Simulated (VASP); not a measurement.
# Si2P (P1) in VASP: single point with PBEsol

Aim: the single point of Si2P with PBEsol.

Program: VASP 6.6.1. These are calculated values, not measurements. Logs are shortened: lines on timing, memory, paths and dates and some standing lists are left out, and cuts for length are marked.

### Step 1. The cell of the first run

The typed cell holds 3 atoms: a = 3.330 Å, b = 3.209 Å, c = 4.625 Å, α = 70.44°, β = 69.46°, γ = 90.60°.

### Step 2. Single point, PBEsol

File POSCAR:

```
Si2P
1.0
   -0.0172431200      3.3298045900      0.0105872100
    3.2092301000     -0.0171551900      0.0155786300
    1.5768761800      1.6433979200     -4.0249239800
Si P
2 1
Direct
    0.3573480000      0.3395950000      0.3253850000
    0.6707930000      0.6555390000      0.6647880000
    0.0261710000      0.0329050000      0.9588950000
```

File INCAR.step1:

```
SYSTEM = Si2P
PREC = Accurate
ENCUT = 400
EDIFF = 1E-6
ISMEAR = -1
SIGMA = 0.1
LREAL = .False.
LASPH = .True.
NELM = 120
ALGO = Normal
ISIF = 2
LWAVE = .False.
LCHARG = .True.
GGA = PS
NBANDS = 14
GGA_COMPAT = .False.
NEDOS = 2001
LORBIT = 11
```

File KPOINTS.step1:

```
Automatic mesh
0
Gamma
  6 6 5
  0.5 0.5 0
```

File INCAR.step2:

```
SYSTEM = Si2P
PREC = Accurate
ENCUT = 400
EDIFF = 1E-6
ISMEAR = -5
SIGMA = 0.1
LREAL = .False.
LASPH = .True.
NELM = 120
ALGO = Normal
ISIF = 2
LWAVE = .False.
LCHARG = .False.
GGA = PS
LORBIT = 11
NEDOS = 1001
ICHARG = 11
GGA_COMPAT = .False.
```

File KPOINTS.step2:

```
Automatic mesh
0
Gamma
  9 9 8
  0 0 0
```

Potentials or basis: VASP PAW PBE potentials, release 64 (Si, P).

Launch:

```console
> cat potpaw_PBE.64/Si/POTCAR potpaw_PBE.64/P/POTCAR > POTCAR
> cp INCAR.step1 INCAR
> cp KPOINTS.step1 KPOINTS
> mpirun -np 1 vasp_std > vasp.out
> cp INCAR.step2 INCAR
> cp KPOINTS.step2 KPOINTS
> mpirun -np 1 vasp_std > vasp.out
```

OUTCAR:

```text
SYSTEM = Si2P
   PREC = Accurate
   ENCUT = 400
   EDIFF = 1E-6
   ISMEAR = -5
   LREAL = .False.
   LASPH = .True.
   NELM = 120
   ISIF = 2
   GGA = PS
   LORBIT = 11
   ICHARG = 11

 ion  position               nearest neighbor table
   1  0.357  0.340  0.325-   3 2.56   2 2.60   2 2.67   2 2.69   2 2.70   3 2.70   3 2.73   3 2.74
                             2 2.75   3 2.81
   2  0.671  0.656  0.665-   3 2.55   3 2.57   1 2.60   3 2.63   3 2.65   1 2.67   1 2.69   1 2.70
                             1 2.75   3 2.85
   3  0.026  0.033  0.959-   2 2.55   1 2.56   2 2.57   2 2.63   2 2.65   1 2.70   1 2.73   1 2.74
                             1 2.81   2 2.85

  LATTYP: Found a triclinic cell.
 ALAT       =     4.6551621200
 B/A-ratio  =     0.7153061442
 C/A-ratio  =     0.6894096661
 COS(alpha) =     0.0105080936
 COS(beta)  =     0.3401606934
 COS(gamma) =     0.3667887697

  Lattice vectors:

 A1 = (  -1.5941193000,   1.6864066700,   4.0355111900)
 A2 = (  -0.0172431200,   3.3298045900,   0.0105872100)
 A3 = (  -3.2092301000,   0.0171551900,  -0.0155786300)

Analysis of symmetry for initial positions (statically):
=====================================================================
 Subroutine PRICEL returns:
 Original cell was already a primitive cell.

 Routine SETGRP: Setting up the symmetry group for a
 triclinic supercell.

 Subroutine GETGRP returns: Found  1 space group operations
 (whereof  1 operations were pure point group operations)
 out of a pool of  2 trial point group operations.

The static configuration has the point symmetry C_1 .

Analysis of symmetry for dynamics (positions and initial velocities):
=====================================================================
 Subroutine PRICEL returns:
 Original cell was already a primitive cell.

 Routine SETGRP: Setting up the symmetry group for a
 triclinic supercell.

 Subroutine GETGRP returns: Found  1 space group operations
 (whereof  1 operations were pure point group operations)
 out of a pool of  2 trial point group operations.

The dynamic configuration has the point symmetry C_1 .

 Subroutine INISYM returns: Found  1 space group operations
 (whereof  1 operations are pure point group operations),
 and found     1 'primitive' translations

----------------------------------------------------------------------------------------

                                     Primitive cell

  volume of cell :      43.1480

  direct lattice vectors                    reciprocal lattice vectors
    -0.017243120  3.329804590  0.010587210     0.001006918  0.299932505  0.122858529
     3.209230100 -0.017155190  0.015578630     0.311013833  0.001221553  0.122347107
     1.576876180  1.643397920 -4.024923980     0.001206440  0.000793674 -0.247655179

  length of vectors
     3.329866067  3.209313763  4.624641419     0.324121489  0.334215367  0.247659390

  position of ions in fractional coordinates (direct lattice)
     0.357348000  0.339595000  0.325385000
     0.670793000  0.655539000  0.664788000
     0.026171000  0.032905000  0.958895000

  ion indices of the primitive-cell ions
   primitive index   ion index
                 1           1
                 2           2
                 3           3

----------------------------------------------------------------------------------------

 KPOINTS: Automatic mesh

Automatic generation of k-mesh.
 Grid dimensions read from file:
 generate k-points for:    9    9    8

 Generating k-lattice:

  Cartesian coordinates                     Fractional coordinates (reciprocal lattice)
     0.000111880  0.033325834  0.013650948     0.111111111  0.000000000 -0.000000000
     0.034557093  0.000135728  0.013594123    -0.000000000  0.111111111 -0.000000000
     0.000150805  0.000099209 -0.030956897     0.000000000  0.000000000  0.125000000

  Length of vectors
     0.036013499  0.037135041  0.030957424

  Shift w.r.t. Gamma in fractional coordinates (k-lattice)
     0.000000000  0.000000000  0.000000000

 TETIRR: Found   1942 inequivalent tetrahedra from     3888

 Subroutine IBZKPT returns following result:
 ===========================================

 Found    325 irreducible k-points:

 Following reciprocal coordinates:
            Coordinates               Weight
  0.000000  0.000000  0.000000      1.000000
  0.111111  0.000000  0.000000      2.000000
  0.222222  0.000000  0.000000      2.000000
  0.333333  0.000000  0.000000      2.000000
  0.444444  0.000000  0.000000      2.000000
 -0.000000  0.111111  0.000000      2.000000
[... 16 lines left out ...]
 -0.111111  0.222222 -0.000000      2.000000
 -0.000000  0.333333  0.000000      2.000000
 [... further k-points ...]
   k-points           NKPTS =    325   k-points in BZ     NKDIM =    325   number of bands    NBANDS=     10
   number of dos      NEDOS =   1001   number of ions     NIONS =      3
   total plane-waves  NPLWV =  17280
   dimension x,y,z NGX =    24 NGY =   24 NGZ =   30
   dimension x,y,z NGXF=    48 NGYF=   48 NGZF=   60
   ions per type =               2   1
   NGX,Y,Z   is equivalent  to a cutoff of  11.98, 12.43, 10.78 a.u.
   NGXF,Y,Z  is equivalent  to a cutoff of  23.96, 24.86, 21.57 a.u.
 SYSTEM =  Si2P
   PREC   = accura    normal or accurate (medium, high low for compatibility)
   ISTART =      0    job   : 0-new  1-cont  2-samecut
   ICHARG =     11    charge: 1-file 2-atom 10-const
   ISPIN  =      1    spin polarized calculation?
   LNONCOLLINEAR =      F non collinear calculations
   LSORBIT =      F    spin-orbit coupling
   LASPH  =      T    aspherical Exc in radial PAW
   ENCUT  =  400.0 eV  29.40 Ry    5.42 a.u.   5.43  5.23  7.54*2*pi/ulx,y,z
   NELM   =    120;   NELMIN=  2; NELMDL=  0     # of ELM steps
   EDIFF  = 0.1E-05   stopping-criterion for ELM
   LREAL  =      F    real-space projection
   EDIFFG = 0.1E-04   stopping-criterion for IOM
   NSW    =      0    number of steps for IOM
   IBRION =     -1    ionic relax: 0-MD 1-quasi-New 2-CG
   NFREE  =      0    steps in history (QN), initial steepest desc. (CG)
   ISIF   =      2    stress and relaxation
   ISYM   =      2    0-nonsym 1-usesym 2-fastsym
   POTIM  = 0.5000    time-step for ionic-motion
   TEBEG  =    0.0;   TEEND  =   0.0 temperature during run
   PSTRESS=    0.0 pullay stress
   NELECT =      13.0000    total number of electrons
   NUPDOWN=      -1.0000    fix difference up-down
   EMIN   =  10.00;   EMAX   =-10.00  energy-range for DOS
   EFERMI =   0.00;   METHOD = LEGACY
   ISMEAR =    -5;   SIGMA  =   0.10  broadening in eV -4-tet -1-fermi 0-gaus
   EFERMI_NEDOS =   21; number of points for ismear=-14 and -15
   IALGO  =     38    algorithm
   IMIX   =      4    mixing-type and parameters
     AMIX     =   0.40;   BMIX     =  1.00
     AMIX_MAG =   1.60;   BMIX_MAG =  1.00
  volume/ion in A,a.u.               =      14.38        97.06
  Fermi-wavevector in a.u.,A,eV,Ry     =   1.097495  2.073965 16.388154  1.204495
  Thomas-Fermi vector in A             =   2.233856
   LORBIT       =     11    0 simple, 1 ext, 2 COOP (PROOUT), +10 PAW based schemes
   GGA     = PS    functional components
   LHFCALC =     F    Hartree Fock is set to
   AEXX    =    0.0000 exact exchange contribution
   IVDW    =     0    specifies the selected vdW correction
   LEPSILON=     F    determine dielectric tensor
   LRPA    =     F    only Hartree local field effects (RPA)
 non-spin polarized calculation
 Fermi weights with tetrahedron method with Bloechl corrections
  energy-cutoff  :      400.00
  volume of cell :       43.15
 maximum number of plane-waves:       802
 NGX is ok and might be reduce to    24

 number of electron      13.0000001 magnetization

 Free energy of the ion-electron system (eV)
  ---------------------------------------------------
  ext. energy  EPLUGINS =         0.00000000
  ---------------------------------------------------
  free energy    TOTEN  =       -16.06143030 eV

  energy without entropy =      -16.06143030  energy(sigma->0) =      -16.06143030

 E-fermi :  10.0083     XC(G=0): -11.3566

 val. band max:       10.5557807582   @ k =  -0.2222   0.2222   0.5000
 cond. band min:       9.5645771592   @ k =  -0.0000   0.2222   0.5000
 fundamental gap:     -0.9912035989
 Fermi energy:        10.0083005137

 k-point     1 :       0.0000    0.0000    0.0000
  band No.  band energies     occupation
      1      -5.2978      2.00000
      2       3.2974      2.00000
      3       3.7483      2.00000
      4       7.8058      2.00000
      5       8.5488      2.00000
      6       8.6891      2.00000
      7       9.6654      2.08544
      8      10.3898     -0.00038
      9      10.5386      0.00000
     10      13.2836      0.00000

 k-point     2 :       0.1111    0.0000    0.0000
  band No.  band energies     occupation
      1      -5.1182      2.00000
      2       2.7243      2.00000
      3       4.5954      2.00000
      4       5.9902      2.00000
      5       7.8923      2.00000
      6       8.6682      2.00000
      7      10.0325      1.43476
      8      10.7898     -0.00427
      9      11.9825      0.00000
     10      13.8638      0.00000

 k-point     3 :       0.2222    0.0000    0.0000
  band No.  band energies     occupation
      1      -4.5834      2.00000
      2       2.1884      2.00000
      3       3.7386      2.00000
      4       5.7235      2.00000
      5       6.5091      2.00000
      6       8.8843      2.00000
      7      11.0138     -0.16672
      8      11.5302      0.00000
      9      13.2791      0.00000
     10      14.9425      0.00000
[... 248 lines left out ...]
 k-point    23 :      -0.1111    0.2222   -0.0000
  band No.  band energies     occupation
      1      -4.4645      2.00000
      2       3.1938      2.00000
      3       4.4662      2.00000
      4       5.2641      2.00000
      5       6.5706      2.00000
      6       6.9569      2.00000
      7       8.7729      2.10150
      8      11.9528      0.00000
      9      12.9368      0.00000
     10      14.0517      0.00000

 k-point    24 :      -0.0000    0.3333    0.0000
  band No.  band energies     occupation
      1      -3.6126      2.00000
      2       1.4439      2.00000
      3       2.8445      2.00000
      4       4.9859      2.00000
      5       8.0526      2.00000
      6       8.6300      2.07099
      7      10.9883     -0.13956
      8      11.7976      0.00000
      9      12.9664      0.00000
     10      13.6999      0.00000

 [... further k-points ...]

------------------------ aborting loop because EDIFF is reached ----------------------------------------

  FORCE on cell =-STRESS in cart. coord.  units (eV):
  Direction    XX          YY          ZZ          XY          YZ          ZX
  --------------------------------------------------------------------------------------
  -------------------------------------------------------------------------------------
  Total       -0.0080024     -1.2041888      0.5668589      0.1410698      0.1037014      0.1916789
  in kB       -0.2971459    -44.7141530     21.0487042      5.2382284      3.8506580      7.1174538
  external PRESSURE =      -7.9875316 kB  Pullay stress =       0.0000000 kB

 VOLUME and BASIS-vectors are now :
 -----------------------------------------------------------------------------
  energy-cutoff  :      400.00
  volume of cell :       43.15
      direct lattice vectors                 reciprocal lattice vectors
    -0.017243120  3.329804590  0.010587210     0.001006918  0.299932505  0.122858529
     3.209230100 -0.017155190  0.015578630     0.311013833  0.001221553  0.122347107
     1.576876180  1.643397920 -4.024923980     0.001206440  0.000793674 -0.247655179

 POSITION                                       TOTAL-FORCE (eV/Angst)
 -----------------------------------------------------------------------------------
      1.59677      1.71881     -1.30058        -0.078310     -0.071741      0.067679
      3.14050      3.31487     -2.65841         0.107240      0.102127     -0.059190
      1.61721      1.66243     -3.85869        -0.028929     -0.030386     -0.008490
 -----------------------------------------------------------------------------------
    total drift:                               -0.000516      0.000317     -0.011449

  FREE ENERGIE OF THE ION-ELECTRON SYSTEM (eV)
  ---------------------------------------------------
  free  energy   TOTEN  =       -16.0614303007 eV

  energy  without entropy=      -16.0614303007  energy(sigma->0) =      -16.06143030

 total charge

# of ion       s       p       d       tot
------------------------------------------
    1        0.846   0.677   0.000   1.523
    2        0.834   0.698   0.000   1.532
    3        1.113   1.281   0.000   2.394
--------------------------------------------------
tot          2.793   2.656   0.000   5.450
```

Run time: 86 s. Hardware: 1 thread of AMD EPYC 7R43 (Zen 3), shared host; peak memory 0.17 GiB.

What came out:

```
Valence electrons inside the program's atomic spheres : Si 1.52, 1.53; P 2.39
```

Caveat: the PAW data sets were made with another functional, which shifts forces and pressure a little; an odd number of electrons without spin polarisation forces a metal; a magnetic or distorted state may lie lower.
